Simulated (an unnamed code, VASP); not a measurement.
One calculation of ZrC, two programs

File INCAR:

```
SYSTEM = ZrC
  PREC = Accurate
  ENCUT = 520
  EDIFF = 1E-8
  ISMEAR = -1
  SIGMA = 0.02
  LREAL = .False.
  LASPH = .True.
  NELM = 120
  ALGO = Normal
  ISIF = 2
  LWAVE = .False.
  LCHARG = .False.
  GGA = PE
  LEFG = .True.
  NBANDS = 15
  GGA_COMPAT = .False.
```

File KPOINTS:

```
regular mesh
0
Gamma
  10 10 10
  0 0 0
```

The input POSCAR:

```
ZrC
1.0
    0.0000000000      2.3650000000      2.3650000000
    2.3650000000      0.0000000000      2.3650000000
    2.3650000000      2.3650000000      0.0000000000
Zr C
1 1
Direct
    0.5000000000      0.5000000000      0.5000000000
    0.0000000000      0.0000000000      0.0000000000
```

Input for the unnamed code:

```yaml
crystal:
  lattice:
    - [0.0, 2.365, 2.365]
    - [2.365, 0.0, 2.365]
    - [2.365, 2.365, 0.0]
  atoms:
    - { symbol: Zr, position: [0.5, 0.5, 0.5] }
    - { symbol: C, position: [0.0, 0.0, 0.0] }
kpoints:
  mp_grid: { grid: [10, 10, 10] }
scf:
  occupations: { method: fermi_dirac, width: 0.02 }
hamiltonian:
  xc: pbe
  pseudopotentials: { kind: paw }
output:
  forces: true
  stress: true
  populations: true
  efg: { quadrupole_moments_barn: { Zr: -0.176 }, contact_densities: true }
```

Alike in both runs: task electric field gradients; functional PBE; k mesh 10 × 10 × 10; occupations fermi-dirac, width 0.02 eV; no spin polarisation.

|  | VASP | unnamed code |
| --- | --- | --- |
| version | VASP 6.6.1 | unnamed code |
| potentials or method | VASP PAW PBE potentials, release 64 (Zr_sv, C) | plane-wave PAW, scalar-relativistic |
| plane-wave cutoff (eV) | 520 | 420 |
| valence electrons in the cell | 16 | 16 |

```csv
,VASP,unnamed code,unnamed code less VASP
pressure (GPa),-2.7,-2.9,-0.24
```

Run times:

- unnamed code: 2.4 s of wall time on 1 thread of an Arm Neoverse V2, started by `dft run input.yaml --threads 1 --pin off --max-ram 3072MiB --backend cpu --events-out ev --progress --plain --runs-dir out`.

Each time is that of a single run on a shared host, so it is rough. A time includes anything else that the run computed. The unnamed code was a development build. These times show the scale of the cost.
